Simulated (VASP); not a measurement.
# HgTe (I-4m2) in VASP: further runs

Runs on HgTe. Level: PBE. Tasks: single point.

All numbers are computed with VASP 6.6.1; they aren't measurements. Logs are shortened: lines on timing, memory, paths and dates and some standing lists are left out, and cuts for length are marked.

### Step 1. The cell of the first run

Symmetry: I-4m2, No. 119, tetragonal system. The conventional cell has a = 4.584 Å, b = 4.584 Å, c = 6.982 Å, α = 90.00°, β = 90.00°, γ = 90.00°. Within 3.8 Å of Hg (site symmetry -4m2) lie 4 Te at 2.88 Å. Within 3.8 Å of Te (site symmetry -4m2) lie 4 Hg at 2.88 Å.

### Step 2. Single point, PBE (strain -0.025 along x and y, +0.050 along z)

Contents of INCAR:

```
ALGO = Normal ; EDIFF = 1E-7
ENCUT = 520 ; GGA = PE
ISIF = 2 ; ISMEAR = 0
LASPH = True ; LCHARG = False
LREAL = False ; LWAVE = False
NBANDS = 16 ; NELM = 60
PREC = Accurate ; SIGMA = 0.15
```

Contents of KPOINTS:

```
k-points
0
Gamma
  16 16 16
```

Contents of POSCAR:

```
HgTe
1.0
    0.0000000000      3.2416781247      3.4910379804
    3.2416781247      0.0000000000      3.4910379804
    3.2416781247      3.2416781247      0.0000000000
Hg Te
1 1
Direct
    0.0000000000      0.0000000000      0.0000000000
    0.7500000000      0.7500000000      0.7500000000
```

Potentials or basis: VASP PAW PBE potentials, release 64 (Hg, Te).

Launch:

```
> cat potpaw_PBE.64/Hg/POTCAR potpaw_PBE.64/Te/POTCAR > POTCAR
> mpirun -np 1 vasp_std > vasp.out
```

OUTCAR:

```text
EDIFF = 1E-7
   ENCUT = 520
   GGA = PE
   ISIF = 2
   ISMEAR = 0
   LASPH = True
   LREAL = False
   NELM = 60
   PREC = Accurate

 ion  position               nearest neighbor table
   1  0.000  0.000  0.000-   2 2.88   2 2.88   2 2.88   2 2.88
   2  0.750  0.750  0.750-   1 2.88   1 2.88   1 2.88   1 2.88

  LATTYP: Found a body centered tetragonal cell.
 ALAT       =     4.5844251688
 C/A-ratio  =     1.5229992210

  Lattice vectors:

 A1 = (  -3.2416781247,   0.0000000000,   3.4910379804)
 A2 = (   3.2416781247,   0.0000000000,   3.4910379804)
 A3 = (   0.0000000000,   3.2416781247,  -3.4910379804)

Analysis of symmetry for initial positions (statically):
=====================================================================
 Subroutine PRICEL returns:
 Original cell was already a primitive cell.

 Routine SETGRP: Setting up the symmetry group for a
 body centered tetragonal supercell.

 Subroutine GETGRP returns: Found  8 space group operations
 (whereof  8 operations were pure point group operations)
 out of a pool of 16 trial point group operations.

The static configuration has the point symmetry D_2d.

Analysis of symmetry for dynamics (positions and initial velocities):
=====================================================================
 Subroutine PRICEL returns:
 Original cell was already a primitive cell.

 Routine SETGRP: Setting up the symmetry group for a
 body centered tetragonal supercell.

 Subroutine GETGRP returns: Found  8 space group operations
 (whereof  8 operations were pure point group operations)
 out of a pool of 16 trial point group operations.

The dynamic configuration has the point symmetry D_2d.

 Subroutine INISYM returns: Found  8 space group operations
 (whereof  8 operations are pure point group operations),
 and found     1 'primitive' translations

----------------------------------------------------------------------------------------

                                     Primitive cell

  volume of cell :      73.3710

  direct lattice vectors                    reciprocal lattice vectors
     0.000000000  3.241678125  3.491037980    -0.154241100  0.154241100  0.143223879
     3.241678125  0.000000000  3.491037980     0.154241100 -0.154241100  0.143223879
     3.241678125  3.241678125  0.000000000     0.154241100  0.154241100 -0.143223879

  length of vectors
     4.764013355  4.764013355  4.584425169     0.260947721  0.260947721  0.260947721

  position of ions in fractional coordinates (direct lattice)
     0.000000000  0.000000000  0.000000000
     0.750000000  0.750000000  0.750000000

  ion indices of the primitive-cell ions
   primitive index   ion index
                 1           1
                 2           2

----------------------------------------------------------------------------------------

 KPOINTS: k-points

Automatic generation of k-mesh.
 Grid dimensions read from file:
 generate k-points for:   16   16   16

 Generating k-lattice:

  Cartesian coordinates                     Fractional coordinates (reciprocal lattice)
    -0.009640069  0.009640069  0.008951492     0.062500000  0.000000000  0.000000000
     0.009640069 -0.009640069  0.008951492     0.000000000  0.062500000  0.000000000
     0.009640069  0.009640069 -0.008951492     0.000000000  0.000000000  0.062500000

  Length of vectors
     0.016309233  0.016309233  0.016309233

  Shift w.r.t. Gamma in fractional coordinates (k-lattice)
     0.000000000  0.000000000  0.000000000

 Subroutine IBZKPT returns following result:
 ===========================================

 Found    349 irreducible k-points:

 Following reciprocal coordinates:
            Coordinates               Weight
  0.000000  0.000000  0.000000      1.000000
  0.062500  0.000000  0.000000      8.000000
  0.125000  0.000000  0.000000      8.000000
  0.187500 -0.000000  0.000000      8.000000
  0.250000  0.000000  0.000000      8.000000
  0.312500  0.000000  0.000000      8.000000
[... 16 lines left out ...]
 -0.125000  0.062500  0.000000      8.000000
 -0.062500  0.062500  0.000000      4.000000
 [... further k-points ...]
   k-points           NKPTS =    349   k-points in BZ     NKDIM =    349   number of bands    NBANDS=     16
   number of dos      NEDOS =    301   number of ions     NIONS =      2
   total plane-waves  NPLWV =  46656
   dimension x,y,z NGX =    36 NGY =   36 NGZ =   36
   dimension x,y,z NGXF=    72 NGYF=   72 NGZF=   72
   ions per type =               1   1
   NGX,Y,Z   is equivalent  to a cutoff of  12.56, 12.56, 13.05 a.u.
   NGXF,Y,Z  is equivalent  to a cutoff of  25.13, 25.13, 26.11 a.u.
 SYSTEM =  unknown system
   PREC   = accura    normal or accurate (medium, high low for compatibility)
   ISTART =      0    job   : 0-new  1-cont  2-samecut
   ICHARG =      2    charge: 1-file 2-atom 10-const
   ISPIN  =      1    spin polarized calculation?
   LNONCOLLINEAR =      F non collinear calculations
   LSORBIT =      F    spin-orbit coupling
   LASPH  =      T    aspherical Exc in radial PAW
   ENCUT  =  520.0 eV  38.22 Ry    6.18 a.u.   8.86  8.86  8.52*2*pi/ulx,y,z
   NELM   =     60;   NELMIN=  2; NELMDL= -5     # of ELM steps
   EDIFF  = 0.1E-06   stopping-criterion for ELM
   LREAL  =      F    real-space projection
   EDIFFG = 0.1E-05   stopping-criterion for IOM
   NSW    =      0    number of steps for IOM
   IBRION =     -1    ionic relax: 0-MD 1-quasi-New 2-CG
   NFREE  =      0    steps in history (QN), initial steepest desc. (CG)
   ISIF   =      2    stress and relaxation
   ISYM   =      2    0-nonsym 1-usesym 2-fastsym
   POTIM  = 0.5000    time-step for ionic-motion
   TEBEG  =    0.0;   TEEND  =   0.0 temperature during run
   PSTRESS=    0.0 pullay stress
   NELECT =      18.0000    total number of electrons
   NUPDOWN=      -1.0000    fix difference up-down
   EMIN   =  10.00;   EMAX   =-10.00  energy-range for DOS
   EFERMI =   0.00;   METHOD = LEGACY
   ISMEAR =     0;   SIGMA  =   0.15  broadening in eV -4-tet -1-fermi 0-gaus
   EFERMI_NEDOS =   21; number of points for ismear=-14 and -15
   IALGO  =     38    algorithm
   IMIX   =      4    mixing-type and parameters
     AMIX     =   0.40;   BMIX     =  1.00
     AMIX_MAG =   1.60;   BMIX_MAG =  1.00
  volume/ion in A,a.u.               =      36.69       247.57
  Fermi-wavevector in a.u.,A,eV,Ry     =   1.024843  1.936673 14.290256  1.050304
  Thomas-Fermi vector in A             =   2.158652
   LORBIT       =      0    0 simple, 1 ext, 2 COOP (PROOUT), +10 PAW based schemes
   GGA     = PE    functional components
   LHFCALC =     F    Hartree Fock is set to
   AEXX    =    0.0000 exact exchange contribution
   IVDW    =     0    specifies the selected vdW correction
   LEPSILON=     F    determine dielectric tensor
   LRPA    =     F    only Hartree local field effects (RPA)
 non-spin polarized calculation
 Gauss-broadening in eV      SIGMA  =   0.15
  energy-cutoff  :      520.00
  volume of cell :       73.37
 maximum number of plane-waves:      2020
   NGX = 17   NGY = 17   NGZ = 17

 number of electron      17.9999998 magnetization

 Free energy of the ion-electron system (eV)
  ---------------------------------------------------
  ext. energy  EPLUGINS =         0.00000000
  ---------------------------------------------------
  free energy    TOTEN  =        -3.63846111 eV

  energy without entropy =       -3.63803376  energy(sigma->0) =       -3.63824743

 E-fermi :   2.4131     XC(G=0):  -8.3738

 val. band max:        2.3301978943   @ k =   0.0000   0.0000   0.0000
 cond. band min:       2.5040489506   @ k =   0.0625   0.0000   0.0000
 fundamental gap:      0.1738510563
 Fermi energy:         2.4131047867

 k-point     1 :       0.0000    0.0000    0.0000
  band No.  band energies     occupation
      1      -9.1638      2.00000
      2      -4.6496      2.00000
      3      -4.6313      2.00000
      4      -4.6313      2.00000
      5      -4.2284      2.00000
      6      -4.1900      2.00000
[... 8 lines left out ...]
     15      11.1300      0.00000
     16      11.5885      0.00000

 k-point     2 :       0.0625    0.0000    0.0000
  band No.  band energies     occupation
      1      -9.1471      2.00000
      2      -4.6453      2.00000
      3      -4.6266      2.00000
      4      -4.6245      2.00000
      5      -4.2281      2.00000
      6      -4.1910      2.00000
[... 8 lines left out ...]
     15      10.8722      0.00000
     16      11.7496      0.00000

 k-point     3 :       0.1250    0.0000    0.0000
  band No.  band energies     occupation
      1      -9.0990      2.00000
      2      -4.6329      2.00000
      3      -4.6133      2.00000
      4      -4.6024      2.00000
      5      -4.2270      2.00000
      6      -4.1936      2.00000
[... 8 lines left out ...]
     15      10.6381      0.00000
     16      11.3068      0.00000

 k-point     4 :       0.1875   -0.0000    0.0000
  band No.  band energies     occupation
      1      -9.0253      2.00000
      2      -4.6144      2.00000
      3      -4.5939      2.00000
      4      -4.5593      2.00000
      5      -4.2238      2.00000
      6      -4.1967      2.00000
[... 8 lines left out ...]
     15      10.6807      0.00000
     16      11.0099      0.00000
[... 324 lines left out ...]
 k-point    22 :      -0.1875    0.0625    0.0000
  band No.  band energies     occupation
      1      -8.9811      2.00000
      2      -4.6035      2.00000
      3      -4.5876      2.00000
      4      -4.5315      2.00000
      5      -4.2095      2.00000
      6      -4.2048      2.00000
[... 8 lines left out ...]
     15      10.6375      0.00000
     16      11.0207      0.00000

 k-point    23 :      -0.1250    0.0625    0.0000
  band No.  band energies     occupation
      1      -9.0608      2.00000
      2      -4.6241      2.00000
      3      -4.6074      2.00000
      4      -4.5817      2.00000
      5      -4.2182      2.00000
      6      -4.2003      2.00000
[... 8 lines left out ...]
     15      10.8611      0.00000
     16      11.0358      0.00000

 k-point    24 :      -0.0625    0.0625    0.0000
  band No.  band energies     occupation
      1      -9.1186      2.00000
      2      -4.6384      2.00000
      3      -4.6213      2.00000
      4      -4.6112      2.00000
      5      -4.2239      2.00000
      6      -4.1952      2.00000
[... 8 lines left out ...]
     15      11.1311      0.00000
     16      11.2465      0.00000

 [... further k-points ...]
[... 5 lines left out ...]
  --------------------------------------------------------------------------------------
  -------------------------------------------------------------------------------------
  Total        0.2169217      0.2169217     -0.3514893      0.0000000     -0.0000000      0.0000000
  in kB        4.7368452      4.7368452     -7.6753538      0.0000000     -0.0000000      0.0000000
  external PRESSURE =       0.5994456 kB  Pullay stress =       0.0000000 kB

 VOLUME and BASIS-vectors are now :
 -----------------------------------------------------------------------------
  energy-cutoff  :      520.00
  volume of cell :       73.37
      direct lattice vectors                 reciprocal lattice vectors
     0.000000000  3.241678125  3.491037980    -0.154241100  0.154241100  0.143223879
     3.241678125  0.000000000  3.491037980     0.154241100 -0.154241100  0.143223879
     3.241678125  3.241678125  0.000000000     0.154241100  0.154241100 -0.143223879

 POSITION                                       TOTAL-FORCE (eV/Angst)
 -----------------------------------------------------------------------------------
      0.00000      0.00000      0.00000         0.000000     -0.000000     -0.000000
      4.86252      4.86252      5.23656        -0.000000      0.000000      0.000000
 -----------------------------------------------------------------------------------
    total drift:                               -0.000000     -0.000000      0.000000

  FREE ENERGIE OF THE ION-ELECTRON SYSTEM (eV)
  ---------------------------------------------------
  free  energy   TOTEN  =        -3.6384611068 eV

  energy  without entropy=       -3.6380337621  energy(sigma->0) =       -3.63824743
```

Run time: 4.8 min. Hardware: 1 thread of Intel Xeon Platinum 8259CL at 2.50GHz (Skylake/Cascade Lake), shared host; peak memory 0.54 GiB.

Results:

- Free energy: -3.6385 eV
- Pressure: 0.1 GPa
- Band gap on the k mesh: zero (filled and empty bands touch)

Stress tensor (GPa, compression positive):
```
 0.47  0.00  0.00
 0.00  0.47  0.00
 0.00  0.00 -0.77
```

Caveat: the cell differs from its parent crystal (strain -0.025 along x and y, +0.050 along z); semilocal functionals underestimate gaps, and a narrow one can read as zero; spin-orbit coupling is left out, which moves the levels of the heavy elements.

### Step 3. Single point, PBE (strain +0.025 along x and y, -0.050 along z)

Contents of INCAR:

```
ALGO = Normal
EDIFF = 1E-6
ENCUT = 520
GGA = PE
ISIF = 2
ISMEAR = 0
LASPH = T
LCHARG = F
LREAL = F
LWAVE = F
NBANDS = 16
NELM = 60
PREC = Accurate
SIGMA = 0.15
```

KPOINTS is that of step 2.

Contents of POSCAR:

```
HgTe
1.0
    0.0000000000      3.4079180285      3.1585581728
    3.4079180285      0.0000000000      3.1585581728
    3.4079180285      3.4079180285      0.0000000000
Hg Te
1 1
Direct
    0.0000000000      0.0000000000      0.0000000000
    0.7500000000      0.7500000000      0.7500000000
```

Potentials or basis: VASP PAW PBE potentials, release 64 (Hg, Te).

Launch:

```
> cat potpaw_PBE.64/Hg/POTCAR potpaw_PBE.64/Te/POTCAR > POTCAR
> mpirun -np 1 vasp_std > vasp.out
```

It took 3.7 min on 1 thread of Intel Xeon Platinum 8259CL at 2.50GHz (Skylake/Cascade Lake), shared host; peak memory 0.54 GiB.

Results (log left out):

```
Free energy            : -3.6399 eV
Pressure               : 0.1 GPa
Band gap on the k mesh : 0.10 eV (least direct gap 0.20 eV)
```

Stress tensor (GPa, compression positive):
```
-0.27  0.00  0.00
 0.00 -0.27  0.00
 0.00  0.00  0.72
```

Levels at points of the mesh, in eV from the valence-band top:
| k point | band 5 | band 6 | band 7 | band 8 | band 9 | band 10 | band 11 | band 12 | band 13 | band 14 |
| --- | --- | --- | --- | --- | --- | --- | --- | --- | --- | --- |
| (0.00, 0.00, 0.00) | -6.51 | -6.47 | -0.96 | -0.10 | -0.10 | 0.10 | 4.36 | 4.39 | 4.39 | 6.49 |
| (0.50, 0.00, 0.00) | -6.47 | -6.23 | -4.97 | -1.00 | -0.71 | 0.65 | 4.91 | 5.30 | 6.80 | 7.72 |
| (0.50, 0.50, 0.00) | -6.44 | -6.05 | -4.79 | -2.13 | -2.13 | 1.55 | 2.51 | 8.19 | 8.50 | 8.50 |
| (0.50, 0.00, 0.50) | -6.44 | -6.16 | -5.10 | -1.92 | -1.77 | 2.06 | 2.77 | 7.72 | 8.20 | 8.52 |

Caveat: the cell differs from its parent crystal (strain +0.025 along x and y, -0.050 along z); the smearing spreads over this small gap; spin-orbit coupling is left out, which moves the levels of the heavy elements.

### Step 4. Single point, PBE (strain -0.050 along x and y, +0.025 along z)

Contents of INCAR:

```
SYSTEM = HgTe
  PREC = Accurate
  ENCUT = 520
  EDIFF = 1E-7
  ISMEAR = 0
  SIGMA = 0.15
  LREAL = .FALSE.
  LASPH = .TRUE.
  NELM = 80
  ALGO = Fast
  ISIF = 2
  LWAVE = .FALSE.
  LCHARG = .FALSE.
  GGA = PE
  NBANDS = 16
```

Contents of KPOINTS:

```
regular mesh
0
G
  16 16 16
  0 0 0
```

Contents of POSCAR:

```
HgTe
1.0
    0.0000000000      3.1585581728      3.4079180285
    3.1585581728      0.0000000000      3.4079180285
    3.1585581728      3.1585581728      0.0000000000
Hg Te
1 1
Direct
    0.0000000000      0.0000000000      0.0000000000
    0.7500000000      0.7500000000      0.7500000000
```

Potentials or basis: VASP PAW PBE potentials, release 64 (Hg, Te).

Launch:

```
> cat potpaw_PBE.64/Hg/POTCAR potpaw_PBE.64/Te/POTCAR > POTCAR
> mpirun -np 1 vasp_std > vasp.out
```

OUTCAR:

```text
SYSTEM = HgTe
   PREC = Accurate
   ENCUT = 520
   EDIFF = 1E-7
   ISMEAR = 0
   LREAL = .FALSE.
   LASPH = .TRUE.
   NELM = 80
   ISIF = 2
   GGA = PE

 ion  position               nearest neighbor table
   1  0.000  0.000  0.000-   2 2.81   2 2.81   2 2.81   2 2.81
   2  0.750  0.750  0.750-   1 2.81   1 2.81   1 2.81   1 2.81

  LATTYP: Found a body centered tetragonal cell.
 ALAT       =     4.4668758055
 C/A-ratio  =     1.5258620015

  Lattice vectors:

 A1 = (  -3.1585581728,   0.0000000000,   3.4079180285)
[... 627 lines left out ...]
      4      -4.2518      2.00000
      5      -3.7867      2.00000
      6      -3.7473      2.00000
[... 8 lines left out ...]
     15      11.9465      0.00000
     16      12.0379      0.00000

 [... further k-points ...]
[... 5 lines left out ...]
  --------------------------------------------------------------------------------------
  -------------------------------------------------------------------------------------
  Total        1.5451965      1.5451965      1.0609335      0.0000000     -0.0000000      0.0000000
  in kB       36.4080494     36.4080494     24.9978038      0.0000000     -0.0000000      0.0000000
  external PRESSURE =      32.6046342 kB  Pullay stress =       0.0000000 kB

 VOLUME and BASIS-vectors are now :
 -----------------------------------------------------------------------------
  energy-cutoff  :      520.00
  volume of cell :       68.00
      direct lattice vectors                 reciprocal lattice vectors
     0.000000000  3.158558173  3.407918029    -0.158300076  0.158300076  0.146717144
     3.158558173  0.000000000  3.407918029     0.158300076 -0.158300076  0.146717144
     3.158558173  3.158558173  0.000000000     0.158300076  0.158300076 -0.146717144

 POSITION                                       TOTAL-FORCE (eV/Angst)
 -----------------------------------------------------------------------------------
      0.00000      0.00000      0.00000         0.000000      0.000000      0.000000
      4.73784      4.73784      5.11188        -0.000000     -0.000000     -0.000000
 -----------------------------------------------------------------------------------
    total drift:                               -0.000000     -0.000000      0.000000

  FREE ENERGIE OF THE ION-ELECTRON SYSTEM (eV)
  ---------------------------------------------------
  free  energy   TOTEN  =        -3.5849163120 eV

  energy  without entropy=       -3.5846320557  energy(sigma->0) =       -3.58477418
```

stdout:

```text
POSCAR found type information on POSCAR HgTe
 POSCAR found :  2 types and       2 ions
 scaLAPACK will be used
 LDA part: xc-table for (Slater+PW92), standard interpolation
 POSCAR, INCAR and KPOINTS ok, starting setup
 FFT: planning ... GRIDC
 FFT: planning ... GRID_SOFT
 FFT: planning ... GRID
 WAVECAR not read
 entering main loop
```

Wall time 12 min (1 thread of Oxide Virtual Turin-like, shared host); peak memory 0.48 GiB.

What came out:

- Free energy: -3.5849 eV
- Pressure: 3.3 GPa
- Band gap on the k mesh: zero (filled and empty bands touch)

Levels at points of the mesh, in eV from the Fermi level:
```
           k point  band 6  band 7  band 8  band 9  band 10  band 11  band 12  band 13
(0.00, 0.00, 0.00)   -6.94   -0.95   -0.39   -0.09    -0.09     4.10     4.10     4.11
(0.50, 0.00, 0.00)   -6.66   -5.60   -1.33   -0.97     0.49     4.71     5.08     6.72
(0.50, 0.50, 0.00)   -6.61   -5.80   -2.20   -2.20     2.09     2.57     7.67     8.64
(0.50, 0.00, 0.50)   -6.48   -5.43   -2.59   -2.41     1.54     2.23     8.13     8.34
```

Caveat: the cell differs from its parent crystal (strain -0.050 along x and y, +0.025 along z); the cell stands under pressure; semilocal functionals underestimate gaps, and a narrow one can read as zero; spin-orbit coupling is left out, which moves the levels of the heavy elements.

### Step 5. Summary

```tsv
cell	gap on the mesh (eV)	pressure (GPa)
a = 4.764, b = 4.764, c = 4.584 Å, angles 61.2, 61.2, 57.5°, 2 atoms	none	0.1
a = 4.647, b = 4.647, c = 4.820 Å, angles 58.8, 58.8, 62.5°, 2 atoms	0.10	0.1
a = 4.647, b = 4.647, c = 4.467 Å, angles 61.3, 61.3, 57.5°, 2 atoms	none	3.3
```

Alike in all rows: task single point; level PBE; potentials or basis VASP PAW PBE potentials, release 64 (Hg, Te); no spin polarisation; k mesh 16 × 16 × 16; cutoff (eV) 520; smearing gaussian 0.15 eV.

Caveats: spin-orbit coupling is left out, which moves the levels of the heavy elements; semilocal functionals underestimate gaps, and a narrow one can read as zero (at least some runs); the smearing spreads over this small gap (at least some runs); the cell stands under pressure (at least some runs).

Absolute energies hang on the potentials; compare differences alone.

The gap in the log of VASP goes by the Fermi energy; the results here count the filled bands.